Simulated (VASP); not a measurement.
# K3Rb (Fm-3m) in VASP: single point with LDA

Aim: the single point of K3Rb with LDA.

Program: VASP 6.6.1. These are calculated values, not measurements. Logs are shortened: lines on timing, memory, paths and dates and some standing lists are left out, and cuts for length are marked.

## Step 1: The cell of the first run

It takes space group Fm-3m (No. 225, cubic). Conventional cell: a = 10.904 Å, b = 10.904 Å, c = 10.904 Å, α = 90.00°, β = 90.00°, γ = 90.00°.

## Step 2: Single point, LDA

File INCAR:

```
  ALGO = Normal
  EDIFF = 1E-6
  ENCUT = 500
  GGA_COMPAT = False
  ISIF = 2
  ISMEAR = 0
  LASPH = True
  LCHARG = False
  LREAL = False
  LWAVE = False
  NBANDS = 26
  NELM = 120
  PREC = Accurate
  SIGMA = 0.05
```

File KPOINTS:

```
k-points
0
Gamma
  6 6 6
```

File POSCAR:

```
K3Rb
1.0
    0.0000000000      5.4521046300      5.4521046300
    5.4521046300      0.0000000000      5.4521046300
    5.4521046300      5.4521046300      0.0000000000
K Rb
3 1
Direct
    0.2500000000      0.2500000000      0.2500000000
    0.7500000000      0.7500000000      0.7500000000
    0.5000000000      0.5000000000      0.5000000000
    0.0000000000      0.0000000000      0.0000000000
```

Potentials or basis: VASP PAW LDA potentials, release 64 (K_sv, Rb_sv).

Launch:

```
$ cat potpaw_LDA.64/K_sv/POTCAR potpaw_LDA.64/Rb_sv/POTCAR > POTCAR
$ mpirun -np 1 vasp_std > vasp.out
```

OUTCAR:

```text
EDIFF = 1E-6
   ENCUT = 500
   ISIF = 2
   ISMEAR = 0
   LASPH = True
   LREAL = False
   NELM = 120
   PREC = Accurate

 ion  position               nearest neighbor table
   1  0.250  0.250  0.250-   4 4.72   4 4.72   4 4.72   4 4.72
   2  0.750  0.750  0.750-   4 4.72   4 4.72   4 4.72   4 4.72
   3  0.500  0.500  0.500-
   4  0.000  0.000  0.000-   2 4.72   2 4.72   1 4.72   1 4.72   2 4.72   1 4.72   2 4.72   1 4.72

  LATTYP: Found a face centered cubic cell.
 ALAT       =    10.9042092600

  Lattice vectors:

 A1 = (   0.0000000000,   5.4521046300,   5.4521046300)
 A2 = (   5.4521046300,   0.0000000000,   5.4521046300)
 A3 = (   5.4521046300,   5.4521046300,   0.0000000000)

Analysis of symmetry for initial positions (statically):
=====================================================================
 Subroutine PRICEL returns:
 Original cell was already a primitive cell.

 Routine SETGRP: Setting up the symmetry group for a
 face centered cubic supercell.

 Subroutine GETGRP returns: Found 48 space group operations
 (whereof 48 operations were pure point group operations)
 out of a pool of 48 trial point group operations.

The static configuration has the point symmetry O_h .

Analysis of symmetry for dynamics (positions and initial velocities):
=====================================================================
 Subroutine PRICEL returns:
 Original cell was already a primitive cell.

 Routine SETGRP: Setting up the symmetry group for a
 face centered cubic supercell.

 Subroutine GETGRP returns: Found 48 space group operations
 (whereof 48 operations were pure point group operations)
 out of a pool of 48 trial point group operations.

The dynamic configuration has the point symmetry O_h .

 Subroutine INISYM returns: Found 48 space group operations
 (whereof 48 operations are pure point group operations),
 and found     1 'primitive' translations

----------------------------------------------------------------------------------------

                                     Primitive cell

  volume of cell :     324.1325

  direct lattice vectors                    reciprocal lattice vectors
     0.000000000  5.452104630  5.452104630    -0.091707704  0.091707704  0.091707704
     5.452104630  0.000000000  5.452104630     0.091707704 -0.091707704  0.091707704
     5.452104630  5.452104630  0.000000000     0.091707704  0.091707704 -0.091707704

  length of vectors
     7.710440311  7.710440311  7.710440311     0.158842404  0.158842404  0.158842404

  position of ions in fractional coordinates (direct lattice)
     0.250000000  0.250000000  0.250000000
     0.750000000  0.750000000  0.750000000
     0.500000000  0.500000000  0.500000000
     0.000000000  0.000000000  0.000000000

  ion indices of the primitive-cell ions
   primitive index   ion index
                 1           1
                 2           2
                 3           3
                 4           4

----------------------------------------------------------------------------------------

 KPOINTS: k-points

Automatic generation of k-mesh.
 Grid dimensions read from file:
 generate k-points for:    6    6    6

 Generating k-lattice:

  Cartesian coordinates                     Fractional coordinates (reciprocal lattice)
    -0.015284617  0.015284617  0.015284617     0.166666667  0.000000000  0.000000000
     0.015284617 -0.015284617  0.015284617     0.000000000  0.166666667  0.000000000
     0.015284617  0.015284617 -0.015284617     0.000000000  0.000000000  0.166666667

  Length of vectors
     0.026473734  0.026473734  0.026473734

  Shift w.r.t. Gamma in fractional coordinates (k-lattice)
     0.000000000  0.000000000  0.000000000

 Subroutine IBZKPT returns following result:
 ===========================================

 Found     16 irreducible k-points:

 Following reciprocal coordinates:
            Coordinates               Weight
  0.000000  0.000000  0.000000      1.000000
  0.166667  0.000000  0.000000      8.000000
  0.333333  0.000000  0.000000      8.000000
  0.500000  0.000000  0.000000      4.000000
  0.166667  0.166667  0.000000      6.000000
  0.333333  0.166667  0.000000     24.000000
[... 8 lines left out ...]
 -0.333333  0.333333  0.166667     24.000000
 -0.333333  0.500000  0.166667     12.000000
   k-points           NKPTS =     16   k-points in BZ     NKDIM =     16   number of bands    NBANDS=     26
   number of dos      NEDOS =    301   number of ions     NIONS =      4
   total plane-waves  NPLWV = 175616
   dimension x,y,z NGX =    56 NGY =   56 NGZ =   56
   dimension x,y,z NGXF=   112 NGYF=  112 NGZF=  112
   ions per type =               3   1
   NGX,Y,Z   is equivalent  to a cutoff of  12.07, 12.07, 12.07 a.u.
   NGXF,Y,Z  is equivalent  to a cutoff of  24.15, 24.15, 24.15 a.u.
 SYSTEM =  unknown system
   PREC   = accura    normal or accurate (medium, high low for compatibility)
   ISTART =      0    job   : 0-new  1-cont  2-samecut
   ICHARG =      2    charge: 1-file 2-atom 10-const
   ISPIN  =      1    spin polarized calculation?
   LNONCOLLINEAR =      F non collinear calculations
   LSORBIT =      F    spin-orbit coupling
   LASPH  =      T    aspherical Exc in radial PAW
   ENCUT  =  500.0 eV  36.75 Ry    6.06 a.u.  14.06 14.06 14.06*2*pi/ulx,y,z
   NELM   =    120;   NELMIN=  2; NELMDL= -5     # of ELM steps
   EDIFF  = 0.1E-05   stopping-criterion for ELM
   LREAL  =      F    real-space projection
   EDIFFG = 0.1E-04   stopping-criterion for IOM
   NSW    =      0    number of steps for IOM
   IBRION =     -1    ionic relax: 0-MD 1-quasi-New 2-CG
   NFREE  =      0    steps in history (QN), initial steepest desc. (CG)
   ISIF   =      2    stress and relaxation
   ISYM   =      2    0-nonsym 1-usesym 2-fastsym
   POTIM  = 0.5000    time-step for ionic-motion
   TEBEG  =    0.0;   TEEND  =   0.0 temperature during run
   PSTRESS=    0.0 pullay stress
   NELECT =      36.0000    total number of electrons
   NUPDOWN=      -1.0000    fix difference up-down
   EMIN   =  10.00;   EMAX   =-10.00  energy-range for DOS
   EFERMI =   0.00;   METHOD = LEGACY
   ISMEAR =     0;   SIGMA  =   0.05  broadening in eV -4-tet -1-fermi 0-gaus
   EFERMI_NEDOS =   21; number of points for ismear=-14 and -15
   IALGO  =     38    algorithm
   IMIX   =      4    mixing-type and parameters
     AMIX     =   0.40;   BMIX     =  1.00
     AMIX_MAG =   1.60;   BMIX_MAG =  1.00
  volume/ion in A,a.u.               =      81.03       546.84
  Fermi-wavevector in a.u.,A,eV,Ry     =   0.786928  1.487078  8.425478  0.619255
  Thomas-Fermi vector in A             =   1.891565
   LORBIT       =      0    0 simple, 1 ext, 2 COOP (PROOUT), +10 PAW based schemes
   GGA     = CA    functional components
   LHFCALC =     F    Hartree Fock is set to
   AEXX    =    0.0000 exact exchange contribution
   IVDW    =     0    specifies the selected vdW correction
   LEPSILON=     F    determine dielectric tensor
   LRPA    =     F    only Hartree local field effects (RPA)
 non-spin polarized calculation
 Gauss-broadening in eV      SIGMA  =   0.05
  energy-cutoff  :      500.00
  volume of cell :      324.13
 maximum number of plane-waves:      8291
   NGX = 29   NGY = 29   NGZ = 29

 number of electron      35.9999995 magnetization

 Free energy of the ion-electron system (eV)
  ---------------------------------------------------
  ext. energy  EPLUGINS =         0.00000000
  ---------------------------------------------------
  free energy    TOTEN  =        -4.42557361 eV

  energy without entropy =       -4.41957894  energy(sigma->0) =       -4.42257627

 E-fermi :  -0.3403     XC(G=0):  -5.7157

 val. band max:       -0.3474996233   @ k =   0.5000   0.3333   0.1667
 cond. band min:      -0.3198013819   @ k =   0.5000   0.3333   0.1667
 fundamental gap:      0.0276982414
 Fermi energy:        -0.3402670224

 k-point     1 :       0.0000    0.0000    0.0000
  band No.  band energies     occupation
      1     -32.2496      2.00000
      2     -32.2490      2.00000
      3     -32.2323      2.00000
      4     -29.0864      2.00000
      5     -15.9644      2.00000
      6     -15.9644      2.00000
[... 18 lines left out ...]
     25       1.2243      0.00000
     26       2.3087      0.00000

 k-point     2 :       0.1667    0.0000    0.0000
  band No.  band energies     occupation
      1     -32.2496      2.00000
      2     -32.2490      2.00000
      3     -32.2323      2.00000
      4     -29.0864      2.00000
      5     -15.9668      2.00000
      6     -15.9661      2.00000
[... 18 lines left out ...]
     25       1.3867      0.00000
     26       2.4392      0.00000

 k-point     3 :       0.3333    0.0000    0.0000
  band No.  band energies     occupation
      1     -32.2494      2.00000
      2     -32.2491      2.00000
      3     -32.2324      2.00000
      4     -29.0864      2.00000
      5     -15.9679      2.00000
      6     -15.9679      2.00000
[... 18 lines left out ...]
     25       1.7780      0.00000
     26       1.7780      0.00000

 k-point     4 :       0.5000    0.0000    0.0000
  band No.  band energies     occupation
      1     -32.2493      2.00000
      2     -32.2492      2.00000
      3     -32.2324      2.00000
      4     -29.0864      2.00000
      5     -15.9687      2.00000
      6     -15.9687      2.00000
[... 18 lines left out ...]
     25       2.2093      0.00000
     26       2.2093      0.00000
[... 264 lines left out ...]
      1     -32.2493      2.00000
      2     -32.2492      2.00000
      3     -32.2324      2.00000
      4     -29.0864      2.00000
      5     -15.9718      2.00000
      6     -15.9693      2.00000
[... 18 lines left out ...]
     25       2.1646      0.00000
     26       2.4171      0.00000

 k-point    15 :      -0.3333    0.3333    0.1667
  band No.  band energies     occupation
      1     -32.2492      2.00000
      2     -32.2492      2.00000
      3     -32.2325      2.00000
      4     -29.0864      2.00000
      5     -15.9725      2.00000
      6     -15.9676      2.00000
[... 18 lines left out ...]
     25       2.3682      0.00000
     26       2.4033      0.00000

 k-point    16 :      -0.3333    0.5000    0.1667
  band No.  band energies     occupation
      1     -32.2493      2.00000
      2     -32.2492      2.00000
      3     -32.2325      2.00000
      4     -29.0864      2.00000
      5     -15.9737      2.00000
      6     -15.9702      2.00000
[... 18 lines left out ...]
     25       2.5614      0.00000
     26       2.6538      0.00000

------------------------ aborting loop because EDIFF is reached ----------------------------------------

  FORCE on cell =-STRESS in cart. coord.  units (eV):
  Direction    XX          YY          ZZ          XY          YZ          ZX
  --------------------------------------------------------------------------------------
  -------------------------------------------------------------------------------------
  Total       -1.1296799     -1.1296799     -1.1296799      0.0000000     -0.0000000     -0.0000000
  in kB       -5.5839745     -5.5839745     -5.5839745      0.0000000     -0.0000000     -0.0000000
  external PRESSURE =      -5.5839745 kB  Pullay stress =       0.0000000 kB

 VOLUME and BASIS-vectors are now :
 -----------------------------------------------------------------------------
  energy-cutoff  :      500.00
  volume of cell :      324.13
      direct lattice vectors                 reciprocal lattice vectors
     0.000000000  5.452104630  5.452104630    -0.091707704  0.091707704  0.091707704
     5.452104630  0.000000000  5.452104630     0.091707704 -0.091707704  0.091707704
     5.452104630  5.452104630  0.000000000     0.091707704  0.091707704 -0.091707704

 POSITION                                       TOTAL-FORCE (eV/Angst)
 -----------------------------------------------------------------------------------
      2.72605      2.72605      2.72605        -0.000000      0.000000     -0.000000
      8.17816      8.17816      8.17816        -0.000000     -0.000000      0.000000
      5.45210      5.45210      5.45210         0.000000      0.000000      0.000000
      0.00000      0.00000      0.00000         0.000000      0.000000     -0.000000
 -----------------------------------------------------------------------------------
    total drift:                                0.000000      0.000000      0.000000

  FREE ENERGIE OF THE ION-ELECTRON SYSTEM (eV)
  ---------------------------------------------------
  free  energy   TOTEN  =        -4.4255736076 eV

  energy  without entropy=       -4.4195789392  energy(sigma->0) =       -4.42257627
```

It took 2.3 min on 1 thread of Intel Xeon 8481C, shared host; peak memory 0.37 GiB.

What came out:

- Free energy: -4.4256 eV
- Pressure: -0.6 GPa
- Band gap on the k mesh: zero (bands 18 and 19 overlap by 1.68 eV)

The gap in the log of VASP goes by the Fermi energy; the results here count the filled bands.